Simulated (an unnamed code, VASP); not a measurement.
B5H9: VASP beside the unnamed code

Contents of POSCAR:

```
B5H9
1.0
   -3.6229682900      3.6229682900      2.6550364400
    3.6229682900     -3.6229682900      2.6550364400
    3.6229682900      3.6229682900     -2.6550364400
B H
5 9
Direct
    0.2303706200      0.2303706200      0.0000000000
    0.1933508700      0.0189337500      0.1744171200
    0.8445166300      0.0189337500      0.8255828800
    0.0189337500      0.1933508700      0.1744171200
    0.0189337500      0.8445166300      0.8255828800
    0.4531173700      0.4531173700      0.0000000000
    0.3811923600      0.0446660000      0.3365263600
    0.7081396400      0.0446660000      0.6634736400
    0.0446660000      0.3811923600      0.3365263600
    0.0446660000      0.7081396400      0.6634736400
    0.9812044700      0.7183520300      0.0000000000
    0.7183520300      0.9812044700      0.0000000000
    0.7183520300      0.7183520300      0.7371475600
    0.9812044700      0.9812044700      0.2628524400
```

File INCAR.step1:

```
SYSTEM = B5H9
PREC = Accurate
ENCUT = 520
ISMEAR = -1
SIGMA = 0.05
LREAL = .FALSE.
LASPH = .TRUE.
NELM = 60
NBANDS = 25
GGA = PE
ALGO = Normal
EDIFF = 1E-4
LWAVE = .TRUE.
LCHARG = .FALSE.
```

INCAR.step2

```
SYSTEM = B5H9
PREC = Accurate
ENCUT = 520
EDIFF = 1E-8
ISMEAR = -1
SIGMA = 0.05
LREAL = .FALSE.
LASPH = .TRUE.
NELM = 60
ALGO = Normal
ISIF = 2
LWAVE = .FALSE.
LCHARG = .FALSE.
METAGGA = R2SCAN
LMIXTAU = .TRUE.
LEFG = .TRUE.
NBANDS = 25
ISTART = 1
```

Contents of KPOINTS:

```
regular mesh
0
G
  7 7 7
  0 0 0
```

Input for the unnamed code:

```yaml
crystal:
  lattice:
    - [-3.62296829, 3.62296829, 2.65503644]
    - [3.62296829, -3.62296829, 2.65503644]
    - [3.62296829, 3.62296829, -2.65503644]
  atoms:
    - { symbol: B, position: [0.23037062, 0.23037062, 0.0] }
    - { symbol: B, position: [0.19335087, 0.01893375, 0.17441712] }
    - { symbol: B, position: [0.84451663, 0.01893375, 0.82558288] }
    - { symbol: B, position: [0.01893375, 0.19335087, 0.17441712] }
    - { symbol: B, position: [0.01893375, 0.84451663, 0.82558288] }
    - { symbol: H, position: [0.45311737, 0.45311737, 0.0] }
    - { symbol: H, position: [0.38119236, 0.044666, 0.33652636] }
    - { symbol: H, position: [0.70813964, 0.044666, 0.66347364] }
    - { symbol: H, position: [0.044666, 0.38119236, 0.33652636] }
    - { symbol: H, position: [0.044666, 0.70813964, 0.66347364] }
    - { symbol: H, position: [0.98120447, 0.71835203, 0.0] }
    - { symbol: H, position: [0.71835203, 0.98120447, 0.0] }
    - { symbol: H, position: [0.71835203, 0.71835203, 0.73714756] }
    - { symbol: H, position: [0.98120447, 0.98120447, 0.26285244] }
kpoints:
  mp_grid: { grid: [7, 7, 7] }
scf:
  occupations: { method: fermi_dirac, width: 0.05 }
hamiltonian:
  xc: r2scan
  pseudopotentials: { kind: paw, frozen_core: stored }
output:
  forces: true
  stress: true
  populations: true
  efg: { quadrupole_moments_barn: { B: 0.04059, H: 0.00285783 } }
  write_density: true
  write_potential: true
  elf: true
  volumetric_format: npy
```

Alike in both runs: task electric field gradients; functional r2SCAN; k mesh 7 × 7 × 7; occupations fermi-dirac, width 0.05 eV; no spin polarisation.

|  | VASP | unnamed code |
| --- | --- | --- |
| version | VASP 6.6.1 | unnamed code |
| potentials or method | VASP PAW PBE potentials, release 64 (B, H) | plane-wave PAW, scalar-relativistic |
| plane-wave cutoff (eV) | 520 | 500 |
| valence electrons in the cell | 24 | 24 |

The unnamed code gave:

| Property | Result |
| --- | --- |
| gap on the k mesh at the Fermi level (eV) | 6.12 |
| pressure (GPa) | -0.1 |
| rms of the force components (eV/Å) | 0.016 |
| size of Vzz on the site where it differs most (V/Å²) | 4.7 |

Problem. What did VASP give for the same quantities?

Solution. gap on the k mesh at the Fermi level (eV): 6.13; pressure (GPa): -0.1; rms of the force components (eV/Å): 0.005; size of Vzz on the site where it differs most (V/Å²): 8.4.

VASP's potentials were made for PBE, not for r2SCAN. Atom by atom the forces differ by 0.015 eV/Å (rms over components).

Time and hardware:

- unnamed code: 11 s of wall time on 1 thread of an AMD EPYC 9R45 (Zen 5), started by `dft run input.yaml --threads 1 --pin off --max-ram 3072MiB --backend cpu --events-out ev --progress --plain --runs-dir out`.

Each run was timed once on a host shared with other jobs, which can slow it. A run may also have computed things that aren't shown. The unnamed code was a development build. These times show the scale of the cost.
